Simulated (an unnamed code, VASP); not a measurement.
## Two plane-wave programs on Re3Te

```
Re Te
1.0
     4.23095    0.00000    0.00000
     0.00000    4.23095    0.00000
     0.00000    0.00000    4.23095
Re Te
3 1
Cartesian
  2.1155 2.1155 0.0000
  2.1155 0.0000 2.1155
  0.0000 2.1155 2.1155
  0.0000 0.0000 0.0000
```

Alike in both runs: task single point; functional PBE; k mesh 4 × 4 × 4; occupations gaussian, width 0.1 eV; no spin polarisation.

|  | VASP | unnamed code |
| --- | --- | --- |
| version | VASP 6.6.1 | unnamed code |
| potentials or method | VASP PAW PBE potentials, release 64 (Re, Te) | scalar-relativistic, plane waves, PAW |
| plane-wave cutoff (eV) | 520 | 420 |
| valence electrons in the cell | 27 | 61 |

|  | VASP | unnamed code | unnamed code less VASP |
| --- | --- | --- | --- |
| gap on the k mesh at the Fermi level (eV) | none | none | - |
| pressure (GPa) | -25.2 | -24.9 | +0.29 |

A gap of «none» marks a metal or a gap that the smearing closes. VASP's potentials hold 27 valence electrons a cell and the unnamed code's 61, so a difference there can come from the potentials and not from the codes.

The k mesh is coarse, so the values compare programs but aren't converged. Spin-orbit coupling is off throughout.

Cost of the runs:

|  | VASP | unnamed code |
| --- | --- | --- |
| wall time | not given | 1.6 s |
| run on | 1 core | 1 thread |
| processor | Intel Xeon 6975P-C (Granite Rapids) | Intel Xeon 6975P-C (Granite Rapids) |
| launch command | `mpirun -np 1 vasp_std > vasp.out` | `dft run input.yaml --threads 1 --pin off --max-ram 2048MiB --backend cpu --events-out ev --progress --plain --runs-dir out` |

Each run was timed once on a shared host, so it is rough. A run may also have computed things that aren't shown. The unnamed code was a development build. These times show the scale of the cost.
